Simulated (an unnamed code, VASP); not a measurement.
NaHF2 in VASP and in the unnamed code

```
Na H F
1.0
     1.75304    1.01985    4.58415
    -1.72514    1.01116    4.57546
     0.00642   -1.99668    4.57228
Na H F
1 1 2
Cartesian
  0.0000 0.0000 0.0000
  0.0172 0.0172 6.8659
  0.0117 0.0092 5.7237
  0.0226 0.0251 8.0082
```

Change from the starting cell: equal xy, yz and zx engineering shears of +0.5 %.

Alike in both runs: functional PBEsol; k mesh 8 × 8 × 8; no spin polarisation.

The unnamed code relaxed the structure, and its values are those at the end. VASP's run is a single point on that final structure, the one shown.

```csv
,VASP,unnamed code
version,VASP 6.6.1,unnamed code
potentials or method,"VASP PAW PBE potentials, release 64 (Na_pv, H, F), cutoff 520 eV","all-electron LAPW, scalar-relativistic"
occupations,"gaussian, width 0.01 eV",fixed
```

```csv
,VASP,unnamed code,unnamed code less VASP
gap on the k mesh at the Fermi level (eV),6.88,6.89,+0.016
pressure (GPa),0.0,0.0,+0.06
rms of the force components (eV/Å),0.023,0.000,-0.0224
```

VASP's potentials were made for PBE, not for PBEsol. The unnamed code ran all-electron here, and VASP with PAW potentials.

Cost of the runs:

- unnamed code: 6.7 min of wall time on 2 threads of an Arm Neoverse V1, started by `dft run input.yaml --threads 2 --pin off --max-ram 6144MiB --backend cpu --events-out ev --progress --plain --runs-dir out`.

Each run was timed once on a host shared with other jobs, which can slow it. The unnamed code's time covers its whole relaxation, of 4 steps. The unnamed code was a development build. These times show the scale of the cost.
